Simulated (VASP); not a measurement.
# ZnSn6O16 (a cell with a defect) in VASP: single point with PBE

Aim: the single point of ZnSn6O16 (a cell with a defect) with PBE.

All numbers are computed with VASP 6.6.1; they aren't measurements. Logs are shortened: lines on timing, memory, paths and dates and some standing lists are left out, and cuts for length are marked.

## (1) The cell of the first run

The cell holds a defect, 23 atoms: a = 6.827 Å, b = 6.827 Å, c = 6.476 Å, α = 90.00°, β = 90.00°, γ = 90.00°.

## (2) Single point, PBE

INCAR reads:

```
SYSTEM = ZnSn6O16
  PREC = Accurate
  ENCUT = 520
  EDIFF = 1E-6
  ISMEAR = -1
  SIGMA = 0.01
  LREAL = .FALSE.
  LASPH = .TRUE.
  NELM = 120
  ALGO = Normal
  ISIF = 2
  LWAVE = .FALSE.
  LCHARG = .FALSE.
  GGA = PE
  NBANDS = 113
  NELECT = 196.0
  GGA_COMPAT = .FALSE.
```

KPOINTS reads:

```
Automatic mesh
0
Gamma
  1 1 1
  0.25 0.25 0.25
```

POSCAR reads:

```
ZnSn6O16
1.0
    4.8274600300      4.8274600300      0.0000000000
   -4.8274600300      4.8274600300      0.0000000000
    0.0000000000      0.0000000000      6.4759066800
Sn Zn O
6 1 16
Direct
    0.0395812702      0.4997518333      0.2502769234
    0.4856963052      0.0005101026      0.2434037545
   -0.0031920513      0.0061838938     -0.0024601960
   -0.0096248337      0.4996487770      0.7490226836
    0.5044580348     -0.0014616382      0.7432460407
   -0.0054131986     -0.0068787726      0.4959968015
    0.5608994136      0.4974650199      0.1320967151
    0.0047968289      0.8082733934      0.2412114747
    0.4602612940      0.2828580644      0.2699473736
    0.0052667448      0.1906039603      0.2523262117
    0.4430242792      0.7179591293      0.2369447362
    0.2921993121      0.0147260670     -0.0161067794
    0.8194358887      0.4942079241      0.0194065490
    0.1931342765      0.4914702525     -0.0160884035
    0.6992547797      0.0074472911      0.0098664177
   -0.0132931189      0.8091870209      0.7530917663
    0.5239739913      0.2844358092      0.7424234532
   -0.0171425552      0.1902526369      0.7419747130
    0.5230130305      0.7141373473      0.7787312649
    0.2926816569     -0.0113743044      0.5047568104
    0.8256177110      0.5056156830      0.4844835102
    0.1951313929      0.5083845303      0.5147693079
    0.6974842835     -0.0152163870      0.4820609923
```

Potentials or basis: VASP PAW PBE potentials, release 64 (Sn_d, Zn, O).

Started as:

```bash
> cat potpaw_PBE.64/Sn_d/POTCAR potpaw_PBE.64/Zn/POTCAR potpaw_PBE.64/O/POTCAR > POTCAR
> mpirun -np 1 vasp_std > vasp.out
```

OUTCAR:

```text
SYSTEM = ZnSn6O16
   PREC = Accurate
   ENCUT = 520
   EDIFF = 1E-6
   ISMEAR = -1
   LREAL = .FALSE.
   LASPH = .TRUE.
   NELM = 120
   ISIF = 2
   GGA = PE
   NELECT = 196.0

 ion  position               nearest neighbor table
   1  0.040  0.500  0.250-  22 2.02  14 2.02  21 2.11  13 2.12   8 2.12  10 2.12   4 3.25   4 3.26
                             7 3.36   6 3.74   3 3.76
   2  0.486  0.001  0.243-   9 1.94  11 1.95  15 2.10  23 2.12  12 2.14  20 2.15   5 3.24   5 3.24
                             3 3.70   6 3.73
   3  0.997  0.006  0.998-  12 2.02  15 2.03  10 2.08   8 2.08  16 2.08  18 2.08   6 3.23   6 3.25
                             2 3.70   4 3.73   5 3.74   1 3.76
   4  0.990  0.500  0.749-  21 2.05  14 2.06  22 2.06  13 2.10  18 2.11  16 2.11   1 3.25   1 3.26
                             3 3.73   6 3.75
   5  0.504  0.999  0.743-  17 1.96  19 1.96  20 2.12  12 2.13  23 2.15  15 2.18   2 3.24   2 3.24
                             6 3.71   3 3.74
   6  0.995  0.993  0.496-  23 2.03  20 2.04  10 2.08   8 2.08  16 2.09  18 2.09   3 3.23   3 3.25
                             5 3.71   2 3.73   1 3.74   4 3.75
   7  0.561  0.497  0.132-  11 1.84   9 1.85  13 1.91   1 3.36
   8  0.005  0.808  0.241-   3 2.08   6 2.08   1 2.12
   9  0.460  0.283  0.270-   7 1.85   2 1.94
  10  0.005  0.191  0.252-   3 2.08   6 2.08   1 2.12
  11  0.443  0.718  0.237-   7 1.84   2 1.95
  12  0.292  0.015  0.984-   3 2.02   5 2.13   2 2.14
  13  0.819  0.494  0.019-   7 1.91   4 2.10   1 2.12
  14  0.193  0.491  0.984-   1 2.02   4 2.06
  15  0.699  0.007  0.010-   3 2.03   2 2.10   5 2.18
  16  0.987  0.809  0.753-   3 2.08   6 2.09   4 2.11
  17  0.524  0.284  0.742-   5 1.96
  18  0.983  0.190  0.742-   3 2.08   6 2.09   4 2.11
  19  0.523  0.714  0.779-   5 1.96
  20  0.293  0.989  0.505-   6 2.04   5 2.12   2 2.15
  21  0.826  0.506  0.484-   4 2.05   1 2.11
  22  0.195  0.508  0.515-   1 2.02   4 2.06
  23  0.697  0.985  0.482-   6 2.03   2 2.12   5 2.15

  LATTYP: Found a simple tetragonal cell.
 ALAT       =     6.8270594462
 C/A-ratio  =     0.9485645659

  Lattice vectors:

 A1 = (   4.8274600300,   4.8274600300,   0.0000000000)
 A2 = (  -4.8274600300,   4.8274600300,   0.0000000000)
 A3 = (   0.0000000000,   0.0000000000,   6.4759066800)

Analysis of symmetry for initial positions (statically):
=====================================================================
 Subroutine PRICEL returns:
 Original cell was already a primitive cell.

 Routine SETGRP: Setting up the symmetry group for a
 simple tetragonal supercell.

 Subroutine GETGRP returns: Found  1 space group operations
 (whereof  1 operations were pure point group operations)
 out of a pool of 16 trial point group operations.

The static configuration has the point symmetry C_1 .

Analysis of symmetry for dynamics (positions and initial velocities):
=====================================================================
 Subroutine PRICEL returns:
 Original cell was already a primitive cell.

 Routine SETGRP: Setting up the symmetry group for a
 simple tetragonal supercell.

 Subroutine GETGRP returns: Found  1 space group operations
 (whereof  1 operations were pure point group operations)
 out of a pool of 16 trial point group operations.

The dynamic configuration has the point symmetry C_1 .

 Subroutine INISYM returns: Found  1 space group operations
 (whereof  1 operations are pure point group operations),
 and found     1 'primitive' translations

----------------------------------------------------------------------------------------

                                     Primitive cell

  volume of cell :     301.8339

  direct lattice vectors                    reciprocal lattice vectors
     4.827460030  4.827460030  0.000000000     0.103574136  0.103574136  0.000000000
    -4.827460030  4.827460030  0.000000000    -0.103574136  0.103574136  0.000000000
     0.000000000  0.000000000  6.475906680     0.000000000  0.000000000  0.154418532

  length of vectors
     6.827059446  6.827059446  6.475906680     0.146475947  0.146475947  0.154418532

  position of ions in fractional coordinates (direct lattice)
     0.039581270  0.499751833  0.250276923
     0.485696305  0.000510103  0.243403755
     0.996807949  0.006183894  0.997539804
     0.990375166  0.499648777  0.749022684
     0.504458035  0.998538362  0.743246041
     0.994586801  0.993121227  0.495996801
[... 15 lines left out ...]
     0.195131393  0.508384530  0.514769308
     0.697484284  0.984783613  0.482060992

  ion indices of the primitive-cell ions
   primitive index   ion index
                 1           1
                 2           2
                 3           3
                 4           4
                 5           5
                 6           6
[... 15 lines left out ...]
                22          22
                23          23

----------------------------------------------------------------------------------------

 KPOINTS: Automatic mesh

Automatic generation of k-mesh.
 Grid dimensions read from file:
 generate k-points for:    1    1    1

 Generating k-lattice:

  Cartesian coordinates                     Fractional coordinates (reciprocal lattice)
     0.103574136  0.103574136  0.000000000     1.000000000  0.000000000  0.000000000
    -0.103574136  0.103574136  0.000000000     0.000000000  1.000000000  0.000000000
     0.000000000  0.000000000  0.154418532     0.000000000  0.000000000  1.000000000

  Length of vectors
     0.146475947  0.146475947  0.154418532

  Shift w.r.t. Gamma in fractional coordinates (k-lattice)
     0.250000000  0.250000000  0.250000000

 Subroutine IBZKPT returns following result:
 ===========================================

 Found      4 irreducible k-points:

 Following reciprocal coordinates:
            Coordinates               Weight
  0.250000  0.250000  0.250000      2.000000
 -0.250000  0.250000  0.250000      2.000000
 -0.250000 -0.250000  0.250000      2.000000
  0.250000 -0.250000  0.250000      2.000000
   k-points           NKPTS =      4   k-points in BZ     NKDIM =      4   number of bands    NBANDS=    113
   number of dos      NEDOS =    301   number of ions     NIONS =     23
   total plane-waves  NPLWV = 139968
   dimension x,y,z NGX =    54 NGY =   54 NGZ =   48
   dimension x,y,z NGXF=   108 NGYF=  108 NGZF=   96
   ions per type =               6   1  16
   NGX,Y,Z   is equivalent  to a cutoff of  13.15, 13.15, 12.32 a.u.
   NGXF,Y,Z  is equivalent  to a cutoff of  26.30, 26.30, 24.64 a.u.
 SYSTEM =  ZnSn6O16
   PREC   = accura    normal or accurate (medium, high low for compatibility)
   ISTART =      0    job   : 0-new  1-cont  2-samecut
   ICHARG =      2    charge: 1-file 2-atom 10-const
   ISPIN  =      1    spin polarized calculation?
   LNONCOLLINEAR =      F non collinear calculations
   LSORBIT =      F    spin-orbit coupling
   LASPH  =      T    aspherical Exc in radial PAW
   ENCUT  =  520.0 eV  38.22 Ry    6.18 a.u.  12.69 12.69 12.04*2*pi/ulx,y,z
   NELM   =    120;   NELMIN=  2; NELMDL= -5     # of ELM steps
   EDIFF  = 0.1E-05   stopping-criterion for ELM
   LREAL  =      F    real-space projection
   EDIFFG = 0.1E-04   stopping-criterion for IOM
   NSW    =      0    number of steps for IOM
   IBRION =     -1    ionic relax: 0-MD 1-quasi-New 2-CG
   NFREE  =      0    steps in history (QN), initial steepest desc. (CG)
   ISIF   =      2    stress and relaxation
   ISYM   =      2    0-nonsym 1-usesym 2-fastsym
   POTIM  = 0.5000    time-step for ionic-motion
   TEBEG  =    0.0;   TEEND  =   0.0 temperature during run
   PSTRESS=    0.0 pullay stress
   NELECT =     196.0000    total number of electrons
   NUPDOWN=      -1.0000    fix difference up-down
   EMIN   =  10.00;   EMAX   =-10.00  energy-range for DOS
   EFERMI =   0.00;   METHOD = LEGACY
   ISMEAR =    -1;   SIGMA  =   0.01  broadening in eV -4-tet -1-fermi 0-gaus
   EFERMI_NEDOS =   21; number of points for ismear=-14 and -15
   IALGO  =     38    algorithm
   IMIX   =      4    mixing-type and parameters
     AMIX     =   0.40;   BMIX     =  1.00
     AMIX_MAG =   1.60;   BMIX_MAG =  1.00
  volume/ion in A,a.u.               =      13.12        88.56
  Fermi-wavevector in a.u.,A,eV,Ry     =   1.417656  2.678981 27.344290  2.009749
  Thomas-Fermi vector in A             =   2.538863
   LORBIT       =      0    0 simple, 1 ext, 2 COOP (PROOUT), +10 PAW based schemes
   GGA     = PE    functional components
   LHFCALC =     F    Hartree Fock is set to
   AEXX    =    0.0000 exact exchange contribution
   IVDW    =     0    specifies the selected vdW correction
   LEPSILON=     F    determine dielectric tensor
   LRPA    =     F    only Hartree local field effects (RPA)
 non-spin polarized calculation
  energy-cutoff  :      520.00
  volume of cell :      301.83
 maximum number of plane-waves:      8114
 NGX is ok and might be reduce to    50
   NGX = 25   NGY = 25   NGZ = 25

 number of electron     195.9999988 magnetization

 Free energy of the ion-electron system (eV)
  ---------------------------------------------------
  ext. energy  EPLUGINS =         0.00000000
  ---------------------------------------------------
  free energy    TOTEN  =      -109.82244375 eV

  energy without entropy =     -109.80744473  energy(sigma->0) =     -109.81494424

 E-fermi :   4.0746     XC(G=0): -10.6343

 val. band max:        4.0658374927   @ k =  -0.2500   0.2500   0.2500
 cond. band min:       4.0793609796   @ k =  -0.2500  -0.2500   0.2500
 fundamental gap:      0.0135234868
 Fermi energy:         4.0746457366

 k-point     1 :       0.2500    0.2500    0.2500
  band No.  band energies     occupation
      1     -17.9496      2.00000
      2     -17.8983      2.00000
      3     -17.7025      2.00000
      4     -17.4732      2.00000
      5     -17.3492      2.00000
      6     -17.2103      2.00000
[... 102 lines left out ...]
    109      11.4861      0.00000
    110      11.8105      0.00000

 k-point     2 :      -0.2500    0.2500    0.2500
  band No.  band energies     occupation
      1     -17.9496      2.00000
      2     -17.8979      2.00000
      3     -17.7037      2.00000
      4     -17.4731      2.00000
      5     -17.3489      2.00000
      6     -17.2097      2.00000
[... 102 lines left out ...]
    109      11.3324      0.00000
    110      11.7849      0.00000

 k-point     3 :      -0.2500   -0.2500    0.2500
  band No.  band energies     occupation
      1     -17.9484      2.00000
      2     -17.8990      2.00000
      3     -17.7037      2.00000
      4     -17.4733      2.00000
      5     -17.3489      2.00000
      6     -17.2101      2.00000
[... 102 lines left out ...]
    109      11.3121      0.00000
    110      11.7849      0.00000

 k-point     4 :       0.2500   -0.2500    0.2500
  band No.  band energies     occupation
      1     -17.9485      2.00000
      2     -17.8995      2.00000
      3     -17.7026      2.00000
      4     -17.4733      2.00000
      5     -17.3493      2.00000
      6     -17.2106      2.00000
[... 102 lines left out ...]
    109      11.5247      0.00000
    110      11.8095      0.00000
 [bands above 110 left out]

------------------------ aborting loop because EDIFF is reached ----------------------------------------

  FORCE on cell =-STRESS in cart. coord.  units (eV):
  Direction    XX          YY          ZZ          XY          YZ          ZX
  --------------------------------------------------------------------------------------
  -------------------------------------------------------------------------------------
  Total       52.2256516     51.6757201     45.3159172     -1.8830720     -0.2034446     -0.8608781
  in kB      277.2212384    274.3021232    240.5433783     -9.9956161     -1.0799133     -4.5696645
  external PRESSURE =     264.0222466 kB  Pullay stress =       0.0000000 kB

 VOLUME and BASIS-vectors are now :
 -----------------------------------------------------------------------------
  energy-cutoff  :      520.00
  volume of cell :      301.83
      direct lattice vectors                 reciprocal lattice vectors
     4.827460030  4.827460030  0.000000000     0.103574136  0.103574136  0.000000000
    -4.827460030  4.827460030  0.000000000    -0.103574136  0.103574136  0.000000000
     0.000000000  0.000000000  6.475906680     0.000000000  0.000000000  0.154418532

 POSITION                                       TOTAL-FORCE (eV/Angst)
 -----------------------------------------------------------------------------------
     -2.22146      2.60361      1.62077        -0.053704     -0.005770      0.144210
      2.34222      2.34714      1.57626         0.022537     -0.094682      0.061779
      4.78220      4.84190      6.45997         0.045625      0.002475      0.002251
      2.36896      7.19303      4.85060         0.012979      0.008883     -0.071141
     -2.38515      7.25566      4.81319         0.001673     -0.065778     -0.001983
      0.00707      9.59558      3.21203         0.085435      0.024419      0.051180
[... 15 lines left out ...]
     -1.51222      3.39619      3.33360         0.108960      0.063051      0.041631
     -1.38693      8.12108      3.12178        -0.031263     -0.020786      0.017883
 -----------------------------------------------------------------------------------
    total drift:                               -0.000529      0.000074      0.002687

  FREE ENERGIE OF THE ION-ELECTRON SYSTEM (eV)
  ---------------------------------------------------
  free  energy   TOTEN  =      -109.8224437487 eV

  energy  without entropy=     -109.8074447332  energy(sigma->0) =     -109.81494424
```

Wall time 5.3 min (1 thread of Intel Xeon Platinum 8559C (Emerald Rapids), shared host); peak memory 0.39 GiB.

What came out:

- Free energy: -109.8224 eV
- Largest force: 0.971 eV/Å

Forces in eV/Å, atoms in the order of the input:
```
Sn  -0.054 -0.006  0.144
Sn   0.023 -0.095  0.062
Sn   0.046  0.002  0.002
Sn   0.013  0.009 -0.071
Sn   0.002 -0.066 -0.002
Sn   0.085  0.024  0.051
Zn  -0.080 -0.162 -0.954
O   -0.023 -0.004  0.002
O   -0.039  0.033  0.059
O   -0.034  0.020  0.004
O   -0.051  0.127  0.184
O    0.030  0.009  0.064
O    0.044  0.047 -0.106
O    0.074  0.000  0.052
O   -0.028  0.025  0.007
O    0.004 -0.021  0.016
O   -0.019  0.120  0.184
O    0.010  0.015  0.058
O    0.058 -0.074  0.124
O   -0.054  0.031  0.066
O   -0.083 -0.078 -0.005
O    0.109  0.063  0.042
O   -0.031 -0.021  0.018
```

Caveat: the cell carries a net charge on a neutralising background, which shifts energy and pressure; the cell is charged against a uniform background, so pressure and absolute levels hang on convention; spin-orbit coupling is left out, which moves the levels of the heavy elements.
